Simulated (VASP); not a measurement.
Runs of VASP 6.6.1 on LiBr. The structure is that of space group Fm-3m (No. 225), or close to it. The cells are those of the table. 

```tsv
task	level	potentials or basis	cell	k mesh	cutoff (eV)	smearing	dipole correction	tolerance level	purpose	route	gap on the mesh (eV)	pressure (GPa)
single point	r2SCAN	VASP PAW PBE potentials, release 64 (Br, Li_sv)	a = 3.941 Å, angles 60.0°, 2 atoms	8 × 8 × 8	830	fermi-dirac 0.05 eV	no	-	-	-	(c)	-1.5
single point	LDA	VASP PAW LDA potentials, release 64 (Br, Li_sv)	a = 3.941 Å, angles 60.0°, 2 atoms	8 × 8 × 8	750	fermi-dirac 0.05 eV	no	-	-	-	4.49	(d)
single point	LDA	VASP PAW LDA potentials, release 64 (Br, Li_sv)	a = 3.811 Å, angles 60.0°, 2 atoms	8 × 8 × 8	750	fermi-dirac 0.05 eV	no	-	-	-	4.94	-1.4
single point	LDA	VASP PAW LDA potentials, release 64 (Br, Li_sv)	a = 3.916 Å, angles 60.0°, 2 atoms	8 × 8 × 8	750	fermi-dirac 0.05 eV	no	-	-	-	4.57	-3.2
single point	LDA	VASP PAW LDA potentials, release 64 (Br, Li_sv)	a = 3.864 Å, angles 60.0°, 2 atoms	8 × 8 × 8	750	fermi-dirac 0.05 eV	no	-	-	-	4.75	(b)
single point	r2SCAN	VASP PAW PBE potentials, release 64 (Br, Li_sv)	a = 3.890 Å, angles 60.0°, 2 atoms	8 × 8 × 8	830	fermi-dirac 0.05 eV	no	-	-	-	(a)	-0.7
band structure	LDA	VASP PAW LDA potentials, release 64 (Br, Li_sv)	a = 3.890 Å, angles 60.0°, 2 atoms	11 × 11 × 11	800	gaussian 0.03 eV	-	standard	bands	fixed density (ICHARG 11)	4.65	-
```

Alike in all rows: no spin polarisation.

Fill in the values left out.

(a) 5.87; (b) -2.4; (c) 5.70; (d) -3.5.

Caveats: the PAW data sets were made with another functional, which shifts forces and pressure a little (at least some runs); the cell stands under tension (at least some runs).

A k mesh can miss the band edges, and the runs leave out spin-orbit coupling on Br.

Wall-clock times with 2 atoms in the input: LDA single point (4 runs), 28 to 30 s each on one MPI rank of Intel Xeon 8259CL; LDA band structure, 3.4 min on one MPI rank of Intel Xeon Platinum 8488C (Sapphire Rapids); r2SCAN single point (2 runs), 4 to 4.1 min each on one MPI rank of Intel Xeon 8259CL. Launch command: `mpirun -np 1 vasp_std > vasp.out`. The times give a sense of scale, and aren't a controlled comparison. The hosts were shared, so the times are rough.
